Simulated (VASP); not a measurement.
# Zr3C2N (P6/mmm) in VASP: relaxation of cell and atoms with PBE

Aim: the relaxation of cell and atoms of Zr3C2N with PBE.

Everything below comes from runs of VASP 6.6.1. Logs are shortened: lines on timing, memory, paths and dates and some standing lists are left out, and cuts for length are marked.

### 1 The cell of the first run

Symmetry: P6/mmm, No. 191, hexagonal system. Conventional cell: a = 5.948 Å, b = 5.948 Å, c = 3.108 Å, α = 90.00°, β = 90.00°, γ = 120.00°. Within 3.2 Å of Zr (site symmetry mmm) lie 4 C at 2.32 Å and 6 Zr at 2.97 to 3.11 Å. C (site symmetry -6m2) has 6 Zr at 2.32 Å and 2 C at 3.11 Å within 3.2 Å. N (site symmetry 6/mmm) has 2 N at 3.11 Å and 12 Zr at 3.36 Å and 6 C at 3.43 Å within 4.1 Å.

The cell was generated, and may not be a known phase.

### 2 Relaxation of cell and atoms, PBE

Contents of INCAR:

```
PREC     = Accurate       # precision mode
ENCUT    = 600            # plane-wave cutoff, eV
EDIFF    = 1E-6           # SCF threshold, eV
ISMEAR   = 0              # smearing method
SIGMA    = 0.1            # smearing width, eV
LREAL    = False          # projectors in reciprocal space
LASPH    = True           # aspherical terms in the spheres
NELM     = 100            # most SCF steps
ALGO     = Normal         # electronic algorithm
ISIF     = 3              # what is computed and relaxed
LWAVE    = False          # write WAVECAR
LCHARG   = False          # write CHGCAR
GGA      = PE             # functional
IBRION   = 2              # ionic algorithm
NSW      = 100            # ionic steps
EDIFFG   = -0.01          # ionic threshold
```

Contents of KPOINTS:

```
Automatic mesh
0
Gamma
  9 9 12
```

Contents of POSCAR:

```
Zr3C2N
1.0
    5.9476256421      0.0000000000      0.0000000000
   -2.9738128210      5.1507948982      0.0000000000
    0.0000000000      0.0000000000      3.1081775752
Zr C N
3 2 1
Direct
    0.5000000000      0.0000000000      0.5000000000
    0.5000000000      0.5000000000      0.5000000000
    0.0000000000      0.5000000000      0.5000000000
    0.3333333333      0.6666666667      0.0000000000
    0.6666666667      0.3333333333      0.0000000000
    0.0000000000      0.0000000000      0.0000000000
```

Potentials or basis: VASP PAW PBE potentials, release 64 (Zr_sv, C, N).

Run with:

```bash
> cat potpaw_PBE.64/Zr_sv/POTCAR potpaw_PBE.64/C/POTCAR potpaw_PBE.64/N/POTCAR > POTCAR
> mpirun -np 1 vasp_std > vasp.out
```

OUTCAR:

```text
PREC = Accurate
   ENCUT = 600
   EDIFF = 1E-6
   ISMEAR = 0
   LREAL = False
   LASPH = True
   NELM = 100
   ISIF = 3
   GGA = PE
   IBRION = 2
   NSW = 100
   EDIFFG = -0.01

 ion  position               nearest neighbor table
   1  0.500  0.000  0.500-   4 2.32   5 2.32   4 2.32   5 2.32   2 2.97   2 2.97   3 2.97   3 2.97

   2  0.500  0.500  0.500-   4 2.32   5 2.32   4 2.32   5 2.32   1 2.97   1 2.97   3 2.97   3 2.97

   3  0.000  0.500  0.500-   4 2.32   5 2.32   4 2.32   5 2.32   1 2.97   1 2.97   2 2.97   2 2.97

   4  0.333  0.667  0.000-   1 2.32   1 2.32   3 2.32   3 2.32   2 2.32   2 2.32
   5  0.667  0.333  0.000-   1 2.32   1 2.32   3 2.32   3 2.32   2 2.32   2 2.32
   6  0.000  0.000  0.000-

  LATTYP: Found a hexagonal cell.
 ALAT       =     5.9476256421
 C/A-ratio  =     0.5225913267

  Lattice vectors:

 A1 = (   5.9476256421,   0.0000000000,   0.0000000000)
 A2 = (  -2.9738128210,   5.1507948982,   0.0000000000)
 A3 = (   0.0000000000,   0.0000000000,   3.1081775752)

Analysis of symmetry for initial positions (statically):
=====================================================================
 Subroutine PRICEL returns:
 Original cell was already a primitive cell.

 Routine SETGRP: Setting up the symmetry group for a
 hexagonal supercell.

 Subroutine GETGRP returns: Found 24 space group operations
 (whereof 24 operations were pure point group operations)
 out of a pool of 24 trial point group operations.

The static configuration has the point symmetry D_6h.

Analysis of symmetry for dynamics (positions and initial velocities):
=====================================================================
 Subroutine PRICEL returns:
 Original cell was already a primitive cell.

 Routine SETGRP: Setting up the symmetry group for a
 hexagonal supercell.

 Subroutine GETGRP returns: Found 24 space group operations
 (whereof 24 operations were pure point group operations)
 out of a pool of 24 trial point group operations.

The dynamic configuration has the point symmetry D_6h.

 Subroutine INISYM returns: Found 24 space group operations
 (whereof 24 operations are pure point group operations),
 and found     1 'primitive' translations

----------------------------------------------------------------------------------------

                                     Primitive cell

  volume of cell :      95.2190

  direct lattice vectors                    reciprocal lattice vectors
     5.947625642  0.000000000  0.000000000     0.168134321  0.097072396  0.000000000
    -2.973812821  5.150794898  0.000000000     0.000000000  0.194144791  0.000000000
     0.000000000  0.000000000  3.108177575     0.000000000  0.000000000  0.321731940

  length of vectors
     5.947625642  5.947625642  3.108177575     0.194144791  0.194144791  0.321731940

  position of ions in fractional coordinates (direct lattice)
     0.500000000  0.000000000  0.500000000
     0.500000000  0.500000000  0.500000000
     1.000000000  0.500000000  0.500000000
     0.333333333  0.666666667  0.000000000
     0.666666667  0.333333333  0.000000000
     0.000000000  0.000000000  0.000000000

  ion indices of the primitive-cell ions
   primitive index   ion index
                 1           1
                 2           2
                 3           3
                 4           4
                 5           5
                 6           6

----------------------------------------------------------------------------------------

 KPOINTS: Automatic mesh

Automatic generation of k-mesh.
 Grid dimensions read from file:
 generate k-points for:    9    9   12

 Generating k-lattice:

  Cartesian coordinates                     Fractional coordinates (reciprocal lattice)
     0.018681591  0.010785822  0.000000000     0.111111111 -0.000000000  0.000000000
     0.000000000  0.021571643  0.000000000     0.000000000  0.111111111  0.000000000
     0.000000000  0.000000000  0.026810995     0.000000000  0.000000000  0.083333333

  Length of vectors
     0.021571643  0.021571643  0.026810995

  Shift w.r.t. Gamma in fractional coordinates (k-lattice)
     0.000000000  0.000000000  0.000000000

 Subroutine IBZKPT returns following result:
 ===========================================

 Found     84 irreducible k-points:

 Following reciprocal coordinates:
            Coordinates               Weight
  0.000000  0.000000  0.000000      1.000000
  0.111111  0.000000  0.000000      6.000000
  0.222222  0.000000  0.000000      6.000000
  0.333333 -0.000000  0.000000      6.000000
  0.444444  0.000000  0.000000      6.000000
  0.111111  0.111111  0.000000      6.000000
[... 16 lines left out ...]
  0.333333  0.222222  0.083333     24.000000
  0.333333  0.333333  0.083333      4.000000
 [... further k-points ...]
   k-points           NKPTS =     84   k-points in BZ     NKDIM =     84   number of bands    NBANDS=     29
   number of dos      NEDOS =    301   number of ions     NIONS =      6
   total plane-waves  NPLWV =  64512
   dimension x,y,z NGX =    48 NGY =   48 NGZ =   28
   dimension x,y,z NGXF=    96 NGYF=   96 NGZF=   56
   ions per type =               3   2   1
   NGX,Y,Z   is equivalent  to a cutoff of  13.42, 13.42, 14.98 a.u.
   NGXF,Y,Z  is equivalent  to a cutoff of  26.83, 26.83, 29.95 a.u.
 SYSTEM =  unknown system
   PREC   = accura    normal or accurate (medium, high low for compatibility)
   ISTART =      0    job   : 0-new  1-cont  2-samecut
   ICHARG =      2    charge: 1-file 2-atom 10-const
   ISPIN  =      1    spin polarized calculation?
   LNONCOLLINEAR =      F non collinear calculations
   LSORBIT =      F    spin-orbit coupling
   LASPH  =      T    aspherical Exc in radial PAW
   ENCUT  =  600.0 eV  44.10 Ry    6.64 a.u.  11.88 11.88  6.21*2*pi/ulx,y,z
   NELM   =    100;   NELMIN=  2; NELMDL= -5     # of ELM steps
   EDIFF  = 0.1E-05   stopping-criterion for ELM
   LREAL  =      F    real-space projection
   EDIFFG = -.1E-01   stopping-criterion for IOM
   NSW    =    100    number of steps for IOM
   IBRION =      2    ionic relax: 0-MD 1-quasi-New 2-CG
   NFREE  =      1    steps in history (QN), initial steepest desc. (CG)
   ISIF   =      3    stress and relaxation
   ISYM   =      2    0-nonsym 1-usesym 2-fastsym
   POTIM  = 0.5000    time-step for ionic-motion
   TEBEG  =    0.0;   TEEND  =   0.0 temperature during run
   PSTRESS=    0.0 pullay stress
   NELECT =      49.0000    total number of electrons
   NUPDOWN=      -1.0000    fix difference up-down
   EMIN   =  10.00;   EMAX   =-10.00  energy-range for DOS
   EFERMI =   0.00;   METHOD = LEGACY
   ISMEAR =     0;   SIGMA  =   0.10  broadening in eV -4-tet -1-fermi 0-gaus
   EFERMI_NEDOS =   21; number of points for ismear=-14 and -15
   IALGO  =     38    algorithm
   IMIX   =      4    mixing-type and parameters
     AMIX     =   0.40;   BMIX     =  1.00
     AMIX_MAG =   1.60;   BMIX_MAG =  1.00
  volume/ion in A,a.u.               =      15.87       107.09
  Fermi-wavevector in a.u.,A,eV,Ry     =   1.311895  2.479121 23.416545  1.721068
  Thomas-Fermi vector in A             =   2.442325
   LORBIT       =      0    0 simple, 1 ext, 2 COOP (PROOUT), +10 PAW based schemes
   GGA     = PE    functional components
   LHFCALC =     F    Hartree Fock is set to
   AEXX    =    0.0000 exact exchange contribution
   IVDW    =     0    specifies the selected vdW correction
   LEPSILON=     F    determine dielectric tensor
   LRPA    =     F    only Hartree local field effects (RPA)
 conjugate gradient relaxation of ions
 non-spin polarized calculation
 Gauss-broadening in eV      SIGMA  =   0.10
  energy-cutoff  :      600.00
  volume of cell :       95.22
 maximum number of plane-waves:      3199
 NGX is ok and might be reduce to    48

--------------------------------------- Ionic step        1  -------------------------------------------

 number of electron      49.0000001 magnetization

 Free energy of the ion-electron system (eV)
  ---------------------------------------------------
  ext. energy  EPLUGINS =         0.00000000
  ---------------------------------------------------
  free energy    TOTEN  =       -49.22492654 eV

  energy without entropy =      -49.19519106  energy(sigma->0) =      -49.21005880

------------------------ aborting loop because EDIFF is reached ----------------------------------------

  FORCE on cell =-STRESS in cart. coord.  units (eV):
  Direction    XX          YY          ZZ          XY          YZ          ZX
  --------------------------------------------------------------------------------------
  -------------------------------------------------------------------------------------
  Total        0.2079380      0.2079380     -0.1385093      0.0000000     -0.0000000      0.0000000
  in kB        3.4988136      3.4988136     -2.3305894      0.0000000     -0.0000000      0.0000000
  external PRESSURE =       1.5556793 kB  Pullay stress =       0.0000000 kB
[... 65 lines left out ...]
  energy  without entropy=      -49.1953322629  energy(sigma->0) =      -49.21028148

--------------------------------------- Ionic step        3  -------------------------------------------

 number of electron      49.0000001 magnetization

 Free energy of the ion-electron system (eV)
  ---------------------------------------------------
  ext. energy  EPLUGINS =         0.00000000
  ---------------------------------------------------
  free energy    TOTEN  =       -49.22526776 eV

  energy without entropy =      -49.19540877  energy(sigma->0) =      -49.21033827

 E-fermi :   7.2367     XC(G=0): -10.9449

 val. band max:        7.2363020147   @ k =   0.1111   0.0000   0.0833
 cond. band min:       7.2486220091   @ k =   0.2222   0.1111   0.2500
 fundamental gap:      0.0123199943
 Fermi energy:         7.2367111209

 k-point     1 :       0.0000    0.0000    0.0000
  band No.  band energies     occupation
      1     -41.5236      2.00000
      2     -41.3505      2.00000
      3     -41.3505      2.00000
      4     -20.3953      2.00000
      5     -19.9354      2.00000
      6     -19.9354      2.00000
[... 757 lines left out ...]
     28       9.4524      0.00000
     29       9.6965      0.00000

 [... further k-points ...]

------------------------ aborting loop because EDIFF is reached ----------------------------------------

  FORCE on cell =-STRESS in cart. coord.  units (eV):
  Direction    XX          YY          ZZ          XY          YZ          ZX
  --------------------------------------------------------------------------------------
  -------------------------------------------------------------------------------------
  Total       -0.0190290     -0.0190290     -0.0329184     -0.0000000      0.0000000      0.0000000
  in kB       -0.3196403     -0.3196403     -0.5529484     -0.0000000      0.0000000      0.0000000
  external PRESSURE =      -0.3974096 kB  Pullay stress =       0.0000000 kB
[... 21 lines left out ...]
  FREE ENERGIE OF THE ION-ELECTRON SYSTEM (eV)
  ---------------------------------------------------
  free  energy   TOTEN  =       -49.2252677562 eV

  energy  without entropy=      -49.1954087744  energy(sigma->0) =      -49.21033827

 reached required accuracy - stopping structural energy minimisation
```

Run time: 13 min. Hardware: 1 thread of Intel Xeon 6975P-C (Granite Rapids), shared host; peak memory 0.42 GiB.

What came out:

```
Free energy                           : -49.2253 eV
Relaxed volume                        : 15.90 Å³/atom
Relaxed cell                          : a = 5.955 Å, b = 5.955 Å, c = 3.106 Å, α = 90.00°, β = 90.00°, γ = 120.00°
Space group after relaxing (to 0.1 Å) : P6/mmm (No. 191)
Energy gained by relaxing             : 0.1 meV/atom
Ionic steps                           : 3
Pressure after relaxing               : 0.0 GPa
Band gap on the k mesh                : zero (an odd number of electrons rules out a gap without spin polarisation)
```

Step by step:
| step | energy change (eV) | largest force (eV/Å) | pressure (GPa) | volume (Å³) |
| --- | --- | --- | --- | --- |
| 1 | 0.0000 | 0.0000 | 0.16 | 95.22 |
| 2 | -0.0003 | 0.0000 | -0.10 | 95.43 |
| 3 | -0.0003 | 0.0000 | -0.04 | 95.38 |

Final structure:
```yaml
crystal:
  lattice:
    - [5.95525, 0.00000, 0.00000]
    - [-2.97762, 5.15739, 0.00000]
    - [0.00000, 0.00000, 3.10553]
  atoms:
    - { symbol: Zr, position: [0.50000, 0.00000, 0.50000] }
    - { symbol: Zr, position: [0.50000, 0.50000, 0.50000] }
    - { symbol: Zr, position: [0.00000, 0.50000, 0.50000] }
    - { symbol: C, position: [0.33333, 0.66667, 0.00000] }
    - { symbol: C, position: [0.66667, 0.33333, 0.00000] }
    - { symbol: N, position: [0.00000, 0.00000, 0.00000] }
```

Caveat: an odd number of electrons without spin polarisation forces a metal; a magnetic or distorted state may lie lower.
